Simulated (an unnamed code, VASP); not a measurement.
## Two plane-wave programs on HfB2

File INCAR:

```
PREC     = Accurate       # precision mode
ENCUT    = 600            # plane-wave cutoff, eV
EDIFF    = 1E-6           # SCF threshold, eV
ISMEAR   = 0              # smearing method
SIGMA    = 0.2            # smearing width, eV
LREAL    = False          # projectors in reciprocal space
LASPH    = True           # aspherical terms in the spheres
NELM     = 60             # most SCF steps
ALGO     = Normal         # electronic algorithm
ISIF     = 3              # what is computed and relaxed
LWAVE    = False          # write WAVECAR
LCHARG   = False          # write CHGCAR
GGA      = PE             # functional
IBRION   = 2              # ionic algorithm
NSW      = 80             # ionic steps
EDIFFG   = -0.025         # ionic threshold
```

File KPOINTS:

```
regular mesh
0
Gamma
  8 6 4
```

File POSCAR:

```
HfB2
1.0
   -1.5927537955      2.7323529427     -0.0107149125
    0.0337771293      0.0057950884      3.4526566558
    4.7903589810      2.7393374804      0.0502662034
Hf B
2 4
Direct
    0.3846644452      0.0217420701      0.4746123103
    0.0883464909     -0.0011609782      0.0016270340
    0.4652075220      0.5050253880      0.1962247083
    0.0552889252      0.4479075738      0.6325996244
    0.0126418438      0.5141786492      0.3705312362
    0.4938507729      0.5123072971      0.8244050868
```

Input for the unnamed code:

```yaml
crystal:
  lattice:
    - [-1.5927537955, 2.7323529427, -0.0107149125]
    - [0.0337771293, 0.0057950884, 3.4526566558]
    - [4.790358981, 2.7393374804, 0.0502662034]
  atoms:
    - { symbol: Hf, position: [0.3846644452, 0.0217420701, 0.4746123103] }
    - { symbol: Hf, position: [0.0883464909, -0.0011609782, 0.001627034] }
    - { symbol: B, position: [0.465207522, 0.505025388, 0.1962247083] }
    - { symbol: B, position: [0.0552889252, 0.4479075738, 0.6325996244] }
    - { symbol: B, position: [0.0126418438, 0.5141786492, 0.3705312362] }
    - { symbol: B, position: [0.4938507729, 0.5123072971, 0.8244050868] }
basis:
  ecutwfc: 420
kpoints:
  mp_grid: { grid: [8, 6, 4] }
hamiltonian:
  xc: pbe
scf:
  occupations: { method: gaussian, width: 0.2 }
  lower_state_search: "off"
output:
  forces: true
  stress: true
  eigenvalues: true
relax:
  adjacent_minimum: "off"
  f_tol: 0.025
  max_steps: 60
  cell: { stress_tol: 0.25 }
```

Change from the starting cell: cell x2, atoms moved at random (sigma 0.15 Å) and cell strained at random (1.5 %), then relaxed without symmetry.

Alike in both runs: task relaxation of cell and atoms; functional PBE; k mesh 8 × 6 × 4; occupations gaussian, width 0.2 eV; no spin polarisation.

```csv
,VASP,unnamed code
version,VASP 6.6.1,unnamed code
potentials or method,"VASP PAW PBE potentials, release 64 (Hf_pv, B)","scalar-relativistic, plane waves, PAW"
plane-wave cutoff (eV),600,420
valence electrons in the cell,32,64
```

|  | VASP | unnamed code | unnamed code less VASP |
| --- | --- | --- | --- |
| gap on the k mesh at the Fermi level, each at its own relaxed structure (eV) | none | none | - |
| relaxed volume (Å³/atom) | 9.95 | 9.96 | +0.013 |
| relaxed length of the cell vector where the two differ most in proportion (Å) | 5.449 | 5.454 | +0.0050 |

A gap of «none» marks a metal or a gap that the smearing closes. VASP's potentials hold 32 valence electrons a cell and the unnamed code's 64, so a difference there can come from the potentials and not from the codes.

Spin-orbit coupling is off throughout.

Cost of the runs:

- unnamed code: 141 s of wall time on 1 thread of an Arm Neoverse V1, started by `dft run input.yaml --threads 1 --pin off --max-ram 2560MiB --backend cpu --events-out ev --progress --plain --runs-dir out`.

Each run was timed once on a shared host, so it is rough. The unnamed code's time covers its whole relaxation, of 5 steps. The unnamed code was a development build.
